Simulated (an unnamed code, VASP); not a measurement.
Two plane-wave programs on SrBrF

```
CELL_PARAMETERS angstrom
3.96227 0.00000 0.00000
-1.98113 3.43142 0.00000
0.00000 0.00000 30.72112
ATOMIC_POSITIONS crystal
Sr 0.33333 0.66667 0.30287
F 0.66667 0.33333 0.33738
Br 0.66667 0.33333 0.23862
```

Alike in both runs: task single point; functional PBE; k mesh 12 × 12 × 1; occupations fermi-dirac, width 0.02 eV; no spin polarisation.

```csv
,VASP,unnamed code
version,VASP 6.6.1,unnamed code
potentials or method,"VASP PAW PBE potentials, release 64 (Sr_sv, F, Br)","plane waves, PAW"
plane-wave cutoff (eV),520,420
valence electrons in the cell,24,24
```

|  | VASP | unnamed code | unnamed code less VASP |
| --- | --- | --- | --- |
| gap on the k mesh at the Fermi level (eV) | 3.58 | 3.57 | -0.011 |
| rms of the force components (eV/Å) | 0.055 | 0.043 | -0.0118 |

Atom by atom the forces differ by 0.012 eV/Å (rms over components). The functional is the same, so the differences come from potentials, cutoffs and numerics.

How long it took:

|  | VASP | unnamed code |
| --- | --- | --- |
| wall time | not given | 7.4 s |
| run on | 1 core | 4 threads |
| processor | Intel Xeon 8259CL | Arm Neoverse V2 |
| launch command | `mpirun -np 1 vasp_std > vasp.out` | `dft run input.yaml --threads 4 --pin off --max-ram 5529MiB --backend cpu --events-out ev --progress --plain --runs-dir out` |

Each run was timed once on a shared host, so it is rough. A run may also have computed things that aren't shown. The unnamed code was a development build. These times show the scale of the cost.
